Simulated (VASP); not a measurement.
# BaS (I-4m2) in VASP: single point with HSE06

Aim: the single point of BaS with HSE06.

Everything below comes from runs of VASP 6.6.1. Logs are shortened: lines on timing, memory, paths and dates and some standing lists are left out, and cuts for length are marked.

**1. The cell of the first run**

Symmetry: I-4m2, No. 119, tetragonal system. Conventional cell: a = 4.977 Å, b = 4.977 Å, c = 6.673 Å, α = 90.00°, β = 90.00°, γ = 90.00°. Within 3.9 Å of Ba (site symmetry -4m2) lie 4 S at 3.00 Å. Within 3.9 Å of S (site symmetry -4m2) lie 4 Ba at 3.00 Å.

**2. Single point, HSE06 (uniaxial x strain -5.2%)**

File POSCAR:

```
BaS
1.0
    0.0000000000      3.5194117709      3.5194117709
    3.3364023588      0.0000000000      3.5194117709
    3.3364023588      3.5194117709      0.0000000000
Ba S
1 1
Direct
    0.0000000000      0.0000000000      0.0000000000
    0.2500000000      0.2500000000      0.2500000000
```

File INCAR.step1:

```
SYSTEM = BaS
PREC     = Accurate       ! precision mode
ENCUT    = 520            ! plane-wave cutoff, eV
EDIFF    = 1E-5           ! SCF threshold, eV
ISMEAR   = 0              ! smearing method
SIGMA    = 0.01           ! smearing width, eV
LREAL    = .FALSE.        ! projectors in reciprocal space
LASPH    = .TRUE.         ! aspherical terms in the spheres
NELM     = 60             ! most SCF steps
ALGO     = Normal         ! electronic algorithm
ISIF     = 2              ! what is computed and relaxed
LWAVE    = .TRUE.         ! write WAVECAR
LCHARG   = .FALSE.        ! write CHGCAR
GGA      = PE             ! functional
NBANDS   = 15             ! bands
```

File INCAR.step2:

```
SYSTEM = BaS
PREC     = Accurate       ! precision mode
ENCUT    = 520            ! plane-wave cutoff, eV
EDIFF    = 1E-6           ! SCF threshold, eV
ISMEAR   = 0              ! smearing method
SIGMA    = 0.01           ! smearing width, eV
LREAL    = .FALSE.        ! projectors in reciprocal space
LASPH    = .TRUE.         ! aspherical terms in the spheres
NELM     = 60             ! most SCF steps
ALGO     = Normal         ! electronic algorithm
ISIF     = 2              ! what is computed and relaxed
LWAVE    = .FALSE.        ! write WAVECAR
LCHARG   = .FALSE.        ! write CHGCAR
GGA      = PE             ! functional
LHFCALC  = .TRUE.         ! exact exchange
HFSCREEN = 0.2079         ! screening, 1/A
PRECFOCK = Normal       
ISTART   = 1            
NBANDS   = 15             ! bands
```

File KPOINTS:

```
regular mesh
0
G
  4 4 4
  0 0 0
```

Potentials or basis: VASP PAW PBE potentials, release 64 (Ba_sv, S).

Command:

```
$ cat potpaw_PBE.64/Ba_sv/POTCAR potpaw_PBE.64/S/POTCAR > POTCAR
$ cp INCAR.step1 INCAR
$ mpirun -np 1 vasp_std > vasp.out
$ cp INCAR.step2 INCAR
$ mpirun -np 1 vasp_std > vasp.out
```

OUTCAR:

```text
SYSTEM = BaS
   PREC = Accurate
   ENCUT = 520
   EDIFF = 1E-6
   ISMEAR = 0
   LREAL = .FALSE.
   LASPH = .TRUE.
   NELM = 60
   ISIF = 2
   GGA = PE
   LHFCALC = .TRUE.
   HFSCREEN = 0.2079
   PRECFOCK = Normal
   ISTART = 1

 ion  position               nearest neighbor table
   1  0.000  0.000  0.000-   2 3.00   2 3.00   2 3.00   2 3.00
   2  0.250  0.250  0.250-   1 3.00   1 3.00   1 3.00   1 3.00

  LATTYP: Found a body centered tetragonal cell.
 ALAT       =     4.9771998580
 C/A-ratio  =     1.3406744571

  Lattice vectors:

 A1 = (  -3.3364023588,   0.0000000000,  -3.5194117709)
 A2 = (  -3.3364023588,   0.0000000000,   3.5194117709)
 A3 = (   3.3364023588,   3.5194117709,   0.0000000000)

Analysis of symmetry for initial positions (statically):
=====================================================================
 Subroutine PRICEL returns:
 Original cell was already a primitive cell.

 Routine SETGRP: Setting up the symmetry group for a
 body centered tetragonal supercell.

 Subroutine GETGRP returns: Found  8 space group operations
 (whereof  8 operations were pure point group operations)
 out of a pool of 16 trial point group operations.

The static configuration has the point symmetry D_2d.

Analysis of symmetry for dynamics (positions and initial velocities):
=====================================================================
 Subroutine PRICEL returns:
 Original cell was already a primitive cell.

 Routine SETGRP: Setting up the symmetry group for a
 body centered tetragonal supercell.

 Subroutine GETGRP returns: Found  8 space group operations
 (whereof  8 operations were pure point group operations)
 out of a pool of 16 trial point group operations.

The dynamic configuration has the point symmetry D_2d.

 Subroutine INISYM returns: Found  8 space group operations
 (whereof  8 operations are pure point group operations),
 and found     1 'primitive' translations

----------------------------------------------------------------------------------------

                                     Primitive cell

  volume of cell :      82.6511

  direct lattice vectors                    reciprocal lattice vectors
     0.000000000  3.519411771  3.519411771    -0.149862021  0.142069196  0.142069196
     3.336402359  0.000000000  3.519411771     0.149862021 -0.142069196  0.142069196
     3.336402359  3.519411771  0.000000000     0.149862021  0.142069196 -0.142069196

[... 89 lines left out ...]
   IMIX   =      1    mixing-type and parameters
     AMIX     =   0.40;   BMIX     =  1.00
     AMIX_MAG =   1.60;   BMIX_MAG =  1.00
  volume/ion in A,a.u.               =      41.33       278.88
  Fermi-wavevector in a.u.,A,eV,Ry     =   0.947033  1.789634 12.202688  0.896872
  Thomas-Fermi vector in A             =   2.075088
   LORBIT       =      0    0 simple, 1 ext, 2 COOP (PROOUT), +10 PAW based schemes
   GGA     = PE    functional components
   LHFCALC =     T    Hartree Fock is set to
   PRECFOCK=normal    Normal, Fast or Accurate (Low or Medium for compatibility)
   ENCUT4O =  -1.0   cutoff for four orbital integrals eV
   NKREDX  =     1    reduce k-point grid by
   NKREDY  =     1    reduce k-point grid by
   NKREDZ  =     1    reduce k-point grid by
   AEXX    =    0.2500 exact exchange contribution
   HFSCREEN=    0.2079 screening length (either q_TF or 0.3 A-1)
   HFSCREENC=   0.2079 screening length for correlation (either q_TF or 0.3 A-1)
   ENCUTFOCK=  -1.0 apply spherical cutoff to Coloumb kernel
   IVDW    =     0    specifies the selected vdW correction
   LEPSILON=     F    determine dielectric tensor
   LRPA    =     F    only Hartree local field effects (RPA)
 non-spin polarized calculation
 Gauss-broadening in eV      SIGMA  =   0.01
  energy-cutoff  :      520.00
  volume of cell :       82.65
 maximum number of plane-waves:      2280
 NGX is ok and might be reduce to    40

 number of electron      15.9999999 magnetization

 Free energy of the ion-electron system (eV)
  ---------------------------------------------------
  ext. energy  EPLUGINS =         0.00000000
  ---------------------------------------------------
  free energy    TOTEN  =       -11.01699514 eV

  energy without entropy =      -11.01699514  energy(sigma->0) =      -11.01699514

 E-fermi :  -0.5084     XC(G=0):  -6.2021

 val. band max:       -0.5696599909   @ k =   0.5000  -0.2500   0.2500
 cond. band min:       3.1160817139   @ k =   0.0000   0.0000   0.0000
 fundamental gap:      3.6857417048
 Fermi energy:        -0.5083856334

 k-point     1 :       0.0000    0.0000    0.0000
  band No.  band energies     occupation
      1     -28.2828      2.00000
      2     -12.4244      2.00000
      3     -12.4227      2.00000
      4     -12.4227      2.00000
      5     -11.6421      2.00000
      6      -1.4332      2.00000
      7      -1.4332      2.00000
      8      -1.4105      2.00000
      9       3.1161      0.00000
     10       5.4265      0.00000
     11       5.8447      0.00000
     12       7.5395      0.00000
     13       7.5395      0.00000
     14       8.0101      0.00000
[... 203 lines left out ...]
      2     -13.5194      2.00000
      3     -12.5817      2.00000
      4     -12.5817      2.00000
      5     -10.4411      2.00000
      6      -1.8513      2.00000
      7      -0.6447      2.00000
      8      -0.6447      2.00000
      9       3.8894      0.00000
     10       5.0933      0.00000
     11       7.0573      0.00000
     12       7.0573      0.00000
     13       7.1629      0.00000
     14       9.7494      0.00000
     15      10.1926      0.00000

------------------------ aborting loop because EDIFF is reached ----------------------------------------

  FORCE on cell =-STRESS in cart. coord.  units (eV):
  Direction    XX          YY          ZZ          XY          YZ          ZX
  --------------------------------------------------------------------------------------
  -------------------------------------------------------------------------------------
  Total        0.9383104      0.9644601      0.9644601      0.0000000      0.0000000      0.0000000
  in kB       18.1889870     18.6958947     18.6958947      0.0000000      0.0000000      0.0000000
  external PRESSURE =      18.5269255 kB  Pullay stress =       0.0000000 kB

 VOLUME and BASIS-vectors are now :
 -----------------------------------------------------------------------------
  energy-cutoff  :      520.00
  volume of cell :       82.65
      direct lattice vectors                 reciprocal lattice vectors
     0.000000000  3.519411771  3.519411771    -0.149862021  0.142069196  0.142069196
     3.336402359  0.000000000  3.519411771     0.149862021 -0.142069196  0.142069196
     3.336402359  3.519411771  0.000000000     0.149862021  0.142069196 -0.142069196

 POSITION                                       TOTAL-FORCE (eV/Angst)
 -----------------------------------------------------------------------------------
      0.00000      0.00000      0.00000         0.000000     -0.000000     -0.000000
      1.66820      1.75971      1.75971        -0.000000      0.000000      0.000000
 -----------------------------------------------------------------------------------
    total drift:                                0.000003     -0.000001     -0.000001

  FREE ENERGIE OF THE ION-ELECTRON SYSTEM (eV)
  ---------------------------------------------------
  free  energy   TOTEN  =       -11.0169951374 eV

  energy  without entropy=      -11.0169951374  energy(sigma->0) =      -11.01699514
```

OSZICAR.step1:

```text
N       E                     dE             d eps       ncg     rms          rms(c)
DAV:   1     0.894619033614E+02    0.89462E+02   -0.62699E+03   390   0.888E+02
DAV:   2    -0.453499877270E+01   -0.93997E+02   -0.85434E+02   548   0.160E+02
DAV:   3    -0.105371980493E+02   -0.60022E+01   -0.59584E+01   552   0.444E+01
DAV:   4    -0.106661527115E+02   -0.12895E+00   -0.12893E+00   502   0.676E+00
DAV:   5    -0.106680722233E+02   -0.19195E-02   -0.19194E-02   573   0.712E-01    0.542E+00
DAV:   6    -0.971383056648E+01    0.95424E+00   -0.12868E+00   446   0.619E+00    0.372E+00
DAV:   7    -0.967385124794E+01    0.39979E-01   -0.38292E-01   488   0.303E+00    0.259E+00
DAV:   8    -0.968549790098E+01   -0.11647E-01   -0.36568E-02   439   0.123E+00    0.788E-01
DAV:   9    -0.969567807320E+01   -0.10180E-01   -0.15618E-02   418   0.834E-01    0.346E-01
DAV:  10    -0.969871000947E+01   -0.30319E-02   -0.12511E-03   453   0.208E-01    0.109E-01
DAV:  11    -0.969985381614E+01   -0.11438E-02   -0.16810E-03   404   0.209E-01    0.303E-02
DAV:  12    -0.969987899852E+01   -0.25182E-04   -0.97474E-05   567   0.475E-02    0.364E-02
DAV:  13    -0.969989495096E+01   -0.15952E-04   -0.28607E-05   417   0.329E-02    0.124E-02
DAV:  14    -0.969989478581E+01    0.16515E-06   -0.43713E-07   419   0.457E-03
   1 F= -.96998948E+01 E0= -.96998948E+01  d E =-.354299E-25
```

Wall time 7.9 min (1 thread of Intel Xeon 6975P-C (Granite Rapids), shared host); peak memory 0.33 GiB.

What came out:

```yaml
Free_energy: -11.0170 eV
Pressure: 1.9 GPa
Band_gap_on_the_k_mesh: 3.69 eV (least direct gap 4.28 eV)
```

Levels at points of the mesh, in eV from the valence-band top:
| k point | band 6 | band 7 | band 8 | band 9 | band 10 | band 11 |
| --- | --- | --- | --- | --- | --- | --- |
| (0.00, 0.00, 0.00) | -0.86 | -0.86 | -0.84 | 3.69 | 6.00 | 6.41 |
| (0.50, 0.00, 0.00) | -0.71 | -0.58 | -0.51 | 5.49 | 6.37 | 6.46 |
| (0.50, 0.50, 0.00) | -1.31 | -0.07 | -0.01 | 4.30 | 5.55 | 7.54 |
| (0.00, 0.50, 0.50) | -1.28 | -0.08 | -0.08 | 4.46 | 5.66 | 7.63 |

Caveat: the cell differs from its parent crystal (uniaxial x strain -5.2%); the structure was generated, so it needn't be the stable form of BaS; the PAW data sets were made with another functional, which shifts forces and pressure a little; spin-orbit coupling is left out, which moves the levels of the heavy elements.
